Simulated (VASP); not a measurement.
Runs of VASP 6.6.1 on Si. The structure is that of space group Fd-3m (No. 227), or close to it. The cells are those of the table. 

| task | cell | k mesh | smearing | gap on the mesh (eV) | pressure (GPa) | relaxed volume (Å³/atom) |
| --- | --- | --- | --- | --- | --- | --- |
| single point | a = 3.849 Å, angles 60.0°, 2 atoms | 6 × 6 × 6 | gaussian 0.1 eV | 0.60 | -0.3 | - |
| single point | a = 3.842 Å, angles 60.0°, 2 atoms | 8 × 8 × 8 | gaussian 0.02 eV | 0.51 | 0.1 | - |
| single point | a = 3.842 Å, angles 60.0°, 2 atoms | 12 × 12 × 12 | gaussian 0.02 eV | 0.46 | 0.1 | - |
| relaxation of cell and atoms | relaxed from a = 3.849 Å, angles 60.0°, 2 atoms | 8 × 8 × 8 | gaussian 0.02 eV | 0.51 | 0.0 | (a) |
| relaxation of cell and atoms | relaxed from a = 3.842 Å, angles 60.0°, 2 atoms | 12 × 12 × 12 | gaussian 0.02 eV | 0.46 | 0.0 | 20.07 |

Alike in all rows: level PBEsol; potentials or basis VASP PAW PBE potentials, release 64 (Si); no spin polarisation; cutoff (eV) 500.

Q: Fill in the values left out.

A: (a) 20.08.

Caveats: the PAW data sets were made with another functional, which shifts forces and pressure a little.

A k mesh can miss the band edges.

Wall time of the runs with 2 atoms in the input: PBEsol single point (3 runs), 3.9 to 11 s each; PBEsol cell relaxation (2 runs), 8.2 to 14 s each. They ran on one MPI rank of Intel Xeon 6975P-C (Granite Rapids). Launch command: `mpirun -np 1 vasp_std > vasp.out`. Each time covers all that its run computed. The hosts were shared, so the times are rough.
